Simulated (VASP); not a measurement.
Write the native input for VASP 6.6.1 that does the following.

| Property | Result |
| --- | --- |
| Task | relaxation of cell and atoms |
| Functional | PBE |
| Potentials or basis | VASP PAW PBE potentials, release 64 (In_d, Cu, O) |
| Cutoff | 600 eV |
| k mesh | 3 × 3 × 2 |
| Occupations | gaussian, width 0.15 eV |
| Spin | collinear spin |
| Starting moments | [0.0, 0.0, 1.0, 1.0, 0.0, 0.0] μB |
| Dipole correction | no |
| Further INCAR settings | ALGO = Normal; EDIFF = 1e-07; IBRION = 2; EDIFFG = -0.08; NSW = 36; ISIF = 3 |

The structure of InCuO lies in POSCAR:

```
InCuO
1.0
    4.7072922100      0.0000000000      0.0000000000
   -2.3536461000      4.0766346300      0.0000000000
    0.0000000000      0.0000000000      5.7561335800
In Cu O
2 2 2
Direct
    0.6666666700      0.3333333300      0.2500000000
    0.3333333300      0.6666666700      0.7500000000
    0.0000000000      0.0000000000      0.2500000000
    0.0000000000      0.0000000000      0.7500000000
    0.3333333300      0.6666666700      0.2500000000
    0.6666666700      0.3333333300      0.7500000000
```

The cell was generated, and may not be a known phase.

The input as run:

INCAR

```
SYSTEM = InCuO
  PREC = Accurate
  ENCUT = 600
  EDIFF = 1E-7
  ISMEAR = 0
  SIGMA = 0.15
  LREAL = .False.
  LASPH = .True.
  NELM = 200
  ALGO = Normal
  ISIF = 3
  LWAVE = .False.
  LCHARG = .False.
  ISPIN = 2
  MAGMOM = 0 0 1 1 0 0
  LORBIT = 11
  LMAXMIX = 4
  GGA = PE
  IBRION = 2
  NSW = 36
  EDIFFG = -0.08
  GGA_COMPAT = .False.
  NELMIN = 4
```

KPOINTS

```
regular mesh
0
Gamma
  3 3 2
  0 0 0
```

Potentials or basis: VASP PAW PBE potentials, release 64 (In_d, Cu, O).

Command:

```console
$ cat potpaw_PBE.64/In_d/POTCAR potpaw_PBE.64/Cu/POTCAR potpaw_PBE.64/O/POTCAR > POTCAR
$ mpirun -np 1 vasp_std > vasp.out
```

It gave:

* Relaxed volume: 14.77 Å³/atom
* Relaxed cell: a = 4.719 Å, b = 4.719 Å, c = 4.597 Å, α = 90.00°, β = 90.00°, γ = 120.00°
* Space group after relaxing (to 0.1 Å): P6_3/mmc (No. 194)
* Energy gained by relaxing: 255.7 meV/atom
* Ionic steps: 9
* Pressure after relaxing: 0.2 GPa
* Band gap on the k mesh: zero (filled and empty bands touch)
* Net moment: 0.00 μB per cell
* Valence electrons inside the program's atomic spheres: In 11.24; Cu 9.97; O 4.84

Caveat: the k points lie up to 0.68 Å⁻¹ apart in the final cell; the volume moved by over 15 % at a fixed basis, so the end points are rough; spin-orbit coupling is left out, which moves the levels of the heavy elements.

Wall time 19 min on 1 thread of Oxide Virtual Turin-like Processor, with other jobs on the host, peak memory 0.34 GiB.
